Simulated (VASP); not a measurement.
# VN (Fm-3m) in VASP: notebook

VN is run at these levels: PBE; tasks: single point, relaxation of cell and atoms.

All numbers are computed with VASP 6.6.1; they aren't measurements. Logs are shortened: lines on timing, memory, paths and dates and some standing lists are left out, and cuts for length are marked.

## Step 1: The cell of the first run

The structure is cubic, space group Fm-3m (No. 225). The conventional cell has a = 4.117 Å, b = 4.117 Å, c = 4.117 Å, α = 90.00°, β = 90.00°, γ = 90.00°. Within 2.7 Å of V (site symmetry m-3m) lie 6 N at 2.06 Å. N (site symmetry m-3m) has 6 V at 2.06 Å within 2.7 Å.

## Step 2: Single point, PBE

INCAR reads:

```
SYSTEM = VN
ALGO = Normal
EDIFF = 1E-6
ENCUT = 600
GGA = PE
GGA_COMPAT = .False.
ISIF = 2
ISMEAR = 0
LASPH = .True.
LCHARG = .False.
LREAL = .False.
LWAVE = .False.
NBANDS = 16
NELM = 120
PREC = Accurate
SIGMA = 0.1
```

KPOINTS reads:

```
k-points
0
Gamma
  18 18 18
  0 0 0
```

POSCAR reads:

```
VN
1.0
    0.0000000000      2.0582701511      2.0582701511
    2.0582701511      0.0000000000      2.0582701511
    2.0582701511      2.0582701511      0.0000000000
V N
1 1
Direct
    0.0000000000      0.0000000000      0.0000000000
    0.5000000000      0.5000000000      0.5000000000
```

Potentials or basis: VASP PAW PBE potentials, release 64 (V_sv, N).

Command:

```sh
cat potpaw_PBE.64/V_sv/POTCAR potpaw_PBE.64/N/POTCAR > POTCAR
mpirun -np 1 vasp_std > vasp.out
```

OUTCAR:

```text
SYSTEM = VN
   EDIFF = 1E-6
   ENCUT = 600
   GGA = PE
   ISIF = 2
   ISMEAR = 0
   LASPH = .True.
   LREAL = .False.
   NELM = 120
   PREC = Accurate

 ion  position               nearest neighbor table
   1  0.000  0.000  0.000-   2 2.06   2 2.06   2 2.06   2 2.06   2 2.06   2 2.06
   2  0.500  0.500  0.500-   1 2.06   1 2.06   1 2.06   1 2.06   1 2.06   1 2.06

  LATTYP: Found a face centered cubic cell.
 ALAT       =     4.1165403022

  Lattice vectors:

 A1 = (   0.0000000000,   2.0582701511,   2.0582701511)
 A2 = (   2.0582701511,   0.0000000000,   2.0582701511)
 A3 = (   2.0582701511,   2.0582701511,   0.0000000000)

Analysis of symmetry for initial positions (statically):
=====================================================================
 Subroutine PRICEL returns:
 Original cell was already a primitive cell.

 Routine SETGRP: Setting up the symmetry group for a
 face centered cubic supercell.

 Subroutine GETGRP returns: Found 48 space group operations
 (whereof 48 operations were pure point group operations)
 out of a pool of 48 trial point group operations.

The static configuration has the point symmetry O_h .

Analysis of symmetry for dynamics (positions and initial velocities):
=====================================================================
 Subroutine PRICEL returns:
 Original cell was already a primitive cell.

 Routine SETGRP: Setting up the symmetry group for a
 face centered cubic supercell.

 Subroutine GETGRP returns: Found 48 space group operations
 (whereof 48 operations were pure point group operations)
 out of a pool of 48 trial point group operations.

The dynamic configuration has the point symmetry O_h .

 Subroutine INISYM returns: Found 48 space group operations
 (whereof 48 operations are pure point group operations),
 and found     1 'primitive' translations

----------------------------------------------------------------------------------------

                                     Primitive cell

  volume of cell :      17.4396

  direct lattice vectors                    reciprocal lattice vectors
     0.000000000  2.058270151  2.058270151    -0.242922436  0.242922436  0.242922436
     2.058270151  0.000000000  2.058270151     0.242922436 -0.242922436  0.242922436
     2.058270151  2.058270151  0.000000000     0.242922436  0.242922436 -0.242922436

  length of vectors
     2.910833563  2.910833563  2.910833563     0.420754002  0.420754002  0.420754002

  position of ions in fractional coordinates (direct lattice)
     0.000000000  0.000000000  0.000000000
     0.500000000  0.500000000  0.500000000

  ion indices of the primitive-cell ions
   primitive index   ion index
                 1           1
                 2           2

----------------------------------------------------------------------------------------

 KPOINTS: k-points

Automatic generation of k-mesh.
 Grid dimensions read from file:
 generate k-points for:   18   18   18

 Generating k-lattice:

  Cartesian coordinates                     Fractional coordinates (reciprocal lattice)
    -0.013495691  0.013495691  0.013495691     0.055555556  0.000000000  0.000000000
     0.013495691 -0.013495691  0.013495691     0.000000000  0.055555556  0.000000000
     0.013495691  0.013495691 -0.013495691     0.000000000  0.000000000  0.055555556

  Length of vectors
     0.023375222  0.023375222  0.023375222

  Shift w.r.t. Gamma in fractional coordinates (k-lattice)
     0.000000000  0.000000000  0.000000000

 Subroutine IBZKPT returns following result:
 ===========================================

 Found    195 irreducible k-points:

 Following reciprocal coordinates:
            Coordinates               Weight
  0.000000  0.000000  0.000000      1.000000
  0.055556  0.000000  0.000000      8.000000
  0.111111  0.000000  0.000000      8.000000
  0.166667  0.000000  0.000000      8.000000
  0.222222  0.000000  0.000000      8.000000
  0.277778  0.000000  0.000000      8.000000
[... 16 lines left out ...]
 -0.277778  0.055556  0.000000     24.000000
 -0.222222  0.055556  0.000000     24.000000
 [... further k-points ...]
   k-points           NKPTS =    195   k-points in BZ     NKDIM =    195   number of bands    NBANDS=     16
   number of dos      NEDOS =    301   number of ions     NIONS =      2
   total plane-waves  NPLWV =  13824
   dimension x,y,z NGX =    24 NGY =   24 NGZ =   24
   dimension x,y,z NGXF=    48 NGYF=   48 NGZF=   48
   ions per type =               1   1
   NGX,Y,Z   is equivalent  to a cutoff of  13.71, 13.71, 13.71 a.u.
   NGXF,Y,Z  is equivalent  to a cutoff of  27.41, 27.41, 27.41 a.u.
 SYSTEM =  VN
   PREC   = accura    normal or accurate (medium, high low for compatibility)
   ISTART =      0    job   : 0-new  1-cont  2-samecut
   ICHARG =      2    charge: 1-file 2-atom 10-const
   ISPIN  =      1    spin polarized calculation?
   LNONCOLLINEAR =      F non collinear calculations
   LSORBIT =      F    spin-orbit coupling
   LASPH  =      T    aspherical Exc in radial PAW
   ENCUT  =  600.0 eV  44.10 Ry    6.64 a.u.   5.81  5.81  5.81*2*pi/ulx,y,z
   NELM   =    120;   NELMIN=  2; NELMDL= -5     # of ELM steps
   EDIFF  = 0.1E-05   stopping-criterion for ELM
   LREAL  =      F    real-space projection
   EDIFFG = 0.1E-04   stopping-criterion for IOM
   NSW    =      0    number of steps for IOM
   IBRION =     -1    ionic relax: 0-MD 1-quasi-New 2-CG
   NFREE  =      0    steps in history (QN), initial steepest desc. (CG)
   ISIF   =      2    stress and relaxation
   ISYM   =      2    0-nonsym 1-usesym 2-fastsym
   POTIM  = 0.5000    time-step for ionic-motion
   TEBEG  =    0.0;   TEEND  =   0.0 temperature during run
   PSTRESS=    0.0 pullay stress
   NELECT =      18.0000    total number of electrons
   NUPDOWN=      -1.0000    fix difference up-down
   EMIN   =  10.00;   EMAX   =-10.00  energy-range for DOS
   EFERMI =   0.00;   METHOD = LEGACY
   ISMEAR =     0;   SIGMA  =   0.10  broadening in eV -4-tet -1-fermi 0-gaus
   EFERMI_NEDOS =   21; number of points for ismear=-14 and -15
   IALGO  =     38    algorithm
   IMIX   =      4    mixing-type and parameters
     AMIX     =   0.40;   BMIX     =  1.00
     AMIX_MAG =   1.60;   BMIX_MAG =  1.00
  volume/ion in A,a.u.               =       8.72        58.84
  Fermi-wavevector in a.u.,A,eV,Ry     =   1.654449  3.126455 37.241871  2.737200
  Thomas-Fermi vector in A             =   2.742714
   LORBIT       =      0    0 simple, 1 ext, 2 COOP (PROOUT), +10 PAW based schemes
   GGA     = PE    functional components
   LHFCALC =     F    Hartree Fock is set to
   AEXX    =    0.0000 exact exchange contribution
   IVDW    =     0    specifies the selected vdW correction
   LEPSILON=     F    determine dielectric tensor
   LRPA    =     F    only Hartree local field effects (RPA)
 non-spin polarized calculation
 Gauss-broadening in eV      SIGMA  =   0.10
  energy-cutoff  :      600.00
  volume of cell :       17.44
 maximum number of plane-waves:       594
   NGX = 11   NGY = 11   NGZ = 11

 number of electron      18.0000005 magnetization

 Free energy of the ion-electron system (eV)
  ---------------------------------------------------
  ext. energy  EPLUGINS =         0.00000000
  ---------------------------------------------------
  free energy    TOTEN  =       -19.30790897 eV

  energy without entropy =      -19.30070689  energy(sigma->0) =      -19.30430793

 E-fermi :  12.0140     XC(G=0): -13.6265

 val. band max:       12.0113593543   @ k =  -0.3333   0.1111   0.0000
 cond. band min:      12.0160269295   @ k =  -0.3333   0.1667   0.0556
 fundamental gap:      0.0046675752
 Fermi energy:        12.0140410258

 k-point     1 :       0.0000    0.0000    0.0000
  band No.  band energies     occupation
      1     -53.4156      2.00000
      2     -27.0476      2.00000
      3     -27.0476      2.00000
      4     -27.0476      2.00000
      5      -5.9789      2.00000
      6       9.7812      2.00000
[... 8 lines left out ...]
     15      26.0595      0.00000
     16      31.9251      0.00000

 k-point     2 :       0.0556    0.0000    0.0000
  band No.  band energies     occupation
      1     -53.4134      2.00000
      2     -27.0632      2.00000
      3     -27.0490      2.00000
      4     -27.0490      2.00000
      5      -5.9153      2.00000
      6       9.2822      2.00000
[... 8 lines left out ...]
     15      26.0438      0.00000
     16      31.8549      0.00000

 k-point     3 :       0.1111    0.0000    0.0000
  band No.  band energies     occupation
      1     -53.4070      2.00000
      2     -27.1078      2.00000
      3     -27.0532      2.00000
      4     -27.0532      2.00000
      5      -5.7285      2.00000
      6       8.4086      2.00000
[... 8 lines left out ...]
     15      25.9341      0.00000
     16      31.6020      0.00000

 k-point     4 :       0.1667    0.0000    0.0000
  band No.  band energies     occupation
      1     -53.3971      2.00000
      2     -27.1755      2.00000
      3     -27.0594      2.00000
      4     -27.0594      2.00000
      5      -5.4305      2.00000
      6       7.4185      2.00000
[... 8 lines left out ...]
     15      25.6448      0.00000
     16      31.0774      0.00000

 k-point     5 :       0.2222    0.0000    0.0000
  band No.  band energies     occupation
      1     -53.3850      2.00000
      2     -27.2577      2.00000
      3     -27.0671      2.00000
      4     -27.0671      2.00000
      5      -5.0417      2.00000
      6       6.3975      2.00000
[... 8 lines left out ...]
     15      25.2702      0.00000
     16      30.2664      0.00000

 k-point     6 :       0.2778    0.0000    0.0000
  band No.  band energies     occupation
      1     -53.3720      2.00000
      2     -27.3441      2.00000
      3     -27.0753      2.00000
      4     -27.0753      2.00000
      5      -4.5911      2.00000
      6       5.4103      2.00000
[... 8 lines left out ...]
     15      25.0900      0.00000
     16      29.2982      0.00000

 k-point     7 :       0.3333    0.0000    0.0000
  band No.  band energies     occupation
      1     -53.3599      2.00000
      2     -27.4244      2.00000
      3     -27.0830      2.00000
      4     -27.0830      2.00000
      5      -4.1200      2.00000
      6       4.5155      2.00000
[... 8 lines left out ...]
     15      25.2807      0.00000
     16      28.3437      0.00000

 k-point     8 :       0.3889    0.0000    0.0000
  band No.  band energies     occupation
      1     -53.3499      2.00000
      2     -27.4891      2.00000
      3     -27.0892      2.00000
      4     -27.0892      2.00000
      5      -3.6858      2.00000
      6       3.7783      2.00000
[... 8 lines left out ...]
     15      25.7024      0.00000
     16      27.5440      0.00000

 k-point     9 :       0.4444    0.0000    0.0000
  band No.  band energies     occupation
      1     -53.3434      2.00000
      2     -27.5310      2.00000
      3     -27.0933      2.00000
      4     -27.0933      2.00000
      5      -3.3672      2.00000
      6       3.2783      2.00000
[... 8 lines left out ...]
     15      26.0899      0.00000
     16      27.0096      0.00000
[... 172 lines left out ...]
 k-point    19 :       0.5000    0.0556    0.0000
  band No.  band energies     occupation
      1     -53.3404      2.00000
      2     -27.5382      2.00000
      3     -27.1036      2.00000
      4     -27.0983      2.00000
      5      -3.2808      2.00000
      6       3.1899      2.00000
[... 8 lines left out ...]
     15      26.1194      0.00000
     16      26.7571      0.00000

 k-point    20 :      -0.4444    0.0556    0.0000
  band No.  band energies     occupation
      1     -53.3411      2.00000
      2     -27.5334      2.00000
      3     -27.1062      2.00000
      4     -27.0948      2.00000
      5      -3.3182      2.00000
      6       3.2455      2.00000
[... 8 lines left out ...]
     15      26.0581      0.00000
     16      26.7948      0.00000

 k-point    21 :      -0.3889    0.0556    0.0000
  band No.  band energies     occupation
      1     -53.3462      2.00000
      2     -27.5011      2.00000
      3     -27.1055      2.00000
      4     -27.0887      2.00000
      5      -3.5671      2.00000
      6       3.6260      2.00000
[... 8 lines left out ...]
     15      25.7525      0.00000
     16      27.1397      0.00000

 k-point    22 :      -0.3333    0.0556    0.0000
  band No.  band energies     occupation
      1     -53.3551      2.00000
      2     -27.4447      2.00000
      3     -27.1018      2.00000
      4     -27.0809      2.00000
      5      -3.9575      2.00000
      6       4.2614      2.00000
[... 8 lines left out ...]
     15      25.3410      0.00000
     16      27.7418      0.00000

 k-point    23 :      -0.2778    0.0556    0.0000
  band No.  band energies     occupation
      1     -53.3665      2.00000
      2     -27.3707      2.00000
      3     -27.0953      2.00000
      4     -27.0721      2.00000
      5      -4.4099      2.00000
      6       5.0698      2.00000
[... 8 lines left out ...]
     15      25.0740      0.00000
     16      28.5072      0.00000

 k-point    24 :      -0.2222    0.0556    0.0000
  band No.  band energies     occupation
      1     -53.3792      2.00000
      2     -27.2876      2.00000
      3     -27.0868      2.00000
      4     -27.0636      2.00000
      5      -4.8610      2.00000
      6       5.9802      2.00000
[... 8 lines left out ...]
     15      25.1573      0.00000
     16      29.3304      0.00000

 [... further k-points ...]
[... 5 lines left out ...]
  --------------------------------------------------------------------------------------
  -------------------------------------------------------------------------------------
  Total        0.0567154      0.0567154      0.0567154      0.0000000     -0.0000000      0.0000000
  in kB        5.2104416      5.2104416      5.2104416      0.0000000     -0.0000000      0.0000000
  external PRESSURE =       5.2104416 kB  Pullay stress =       0.0000000 kB

 VOLUME and BASIS-vectors are now :
 -----------------------------------------------------------------------------
  energy-cutoff  :      600.00
  volume of cell :       17.44
      direct lattice vectors                 reciprocal lattice vectors
     0.000000000  2.058270151  2.058270151    -0.242922436  0.242922436  0.242922436
     2.058270151  0.000000000  2.058270151     0.242922436 -0.242922436  0.242922436
     2.058270151  2.058270151  0.000000000     0.242922436  0.242922436 -0.242922436

 POSITION                                       TOTAL-FORCE (eV/Angst)
 -----------------------------------------------------------------------------------
      0.00000      0.00000      0.00000         0.000000      0.000000      0.000000
      2.05827      2.05827      2.05827        -0.000000     -0.000000     -0.000000
 -----------------------------------------------------------------------------------
    total drift:                                0.000000     -0.000000     -0.000000

  FREE ENERGIE OF THE ION-ELECTRON SYSTEM (eV)
  ---------------------------------------------------
  free  energy   TOTEN  =       -19.3079089696 eV

  energy  without entropy=      -19.3007068938  energy(sigma->0) =      -19.30430793
```

It took 69 s on 1 thread of Intel Xeon 8259CL, shared host; peak memory 0.19 GiB.

What came out:

- Free energy: -19.3079 eV
- Pressure: 0.5 GPa
- Band gap on the k mesh: zero (bands 9 and 10 overlap by 2.13 eV)

Levels at points of the mesh, in eV from the Fermi level:
| k point | band 6 | band 7 | band 8 | band 9 | band 10 | band 11 | band 12 | band 13 |
| --- | --- | --- | --- | --- | --- | --- | --- | --- |
| (0.00, 0.00, 0.00) | -2.23 | -2.23 | -2.23 | -1.54 | -1.54 | -1.54 | -0.47 | -0.47 |
| (0.50, 0.00, 0.00) | -8.92 | -6.10 | -6.10 | 0.60 | 0.60 | 1.47 | 5.02 | 5.02 |
| (0.50, 0.50, 0.00) | -6.68 | -3.83 | -3.66 | -3.66 | 0.51 | 1.22 | 1.22 | 2.71 |

Caveat: the run has no spin polarisation. With open d or f shells a metallic result of PBE can be an artefact of self-interaction; +U or a hybrid may open a gap.

## Step 3: Relaxation of cell and atoms, PBE

INCAR reads:

```
SYSTEM = VN
  PREC = Accurate
  ENCUT = 600
  EDIFF = 1E-7
  ISMEAR = 0
  SIGMA = 0.1
  LREAL = .False.
  LASPH = .True.
  NELM = 120
  ALGO = Normal
  ISIF = 3
  LWAVE = .False.
  LCHARG = .False.
  GGA = PE
  IBRION = 2
  NSW = 100
  EDIFFG = -0.002
  GGA_COMPAT = .False.
  NELMIN = 4
```

KPOINTS reads:

```
Automatic mesh
0
Gamma
  18 18 18
  0 0 0
```

POSCAR reads:

```
VN
1.0
    0.0000000000      2.0578656449      2.0578656449
    2.0578656449      0.0000000000      2.0578656449
    2.0578656449      2.0578656449      0.0000000000
V N
1 1
Direct
    0.0000000000      0.0000000000      0.0000000000
    0.5000000000      0.5000000000      0.5000000000
```

Potentials or basis: VASP PAW PBE potentials, release 64 (V_sv, N).

Command:

```sh
cat potpaw_PBE.64/V_sv/POTCAR potpaw_PBE.64/N/POTCAR > POTCAR
mpirun -np 1 vasp_std > vasp.out
```

It took 1.8 min on 1 thread of Intel Xeon 8259CL, shared host; peak memory 0.19 GiB.

Results (log left out):

```yaml
Free_energy: -19.3079 eV
Relaxed_volume: 8.74 Å³/atom
Relaxed_cell: a = 2.913 Å, b = 2.913 Å, c = 2.913 Å, α = 60.00°, β = 60.00°, γ = 60.00°
Space_group_after_relaxing_to_0.1_Å: Fm-3m (No. 225)
Energy_gained_by_relaxing: 0.1 meV/atom
Ionic_steps: 3
Pressure_after_relaxing: 0.0 GPa
```

The path:
```
step  energy change (eV)  largest force (eV/Å)  pressure (GPa)  volume (Å³)
   1              0.0000                0.0000            0.80        17.43
   2              0.0001                0.0000           -1.16        17.54
   3             -0.0001                0.0000           -0.02        17.47
```

Final structure:
```xyz
2
Lattice="0.0000 2.0596 2.0596 2.0596 0.0000 2.0596 2.0596 2.0596 0.0000" Properties=species:S:1:pos:R:3 pbc="T T T"
V     0.0000    0.0000    0.0000
N     2.0596    2.0596    2.0596
```

Levels at points of the mesh, in eV from the Fermi level:
| k point | band 6 | band 7 | band 8 | band 9 | band 10 | band 11 | band 12 | band 13 |
| --- | --- | --- | --- | --- | --- | --- | --- | --- |
| (0.00, 0.00, 0.00) | -2.23 | -2.23 | -2.23 | -1.53 | -1.53 | -1.53 | -0.47 | -0.47 |
| (0.50, 0.00, 0.00) | -8.90 | -6.09 | -6.09 | 0.60 | 0.60 | 1.47 | 5.01 | 5.01 |
| (0.50, 0.50, 0.00) | -6.67 | -3.82 | -3.66 | -3.66 | 0.51 | 1.22 | 1.22 | 2.70 |

Caveat: the highest band is partly filled, so the run has too few bands; the run has no spin polarisation.
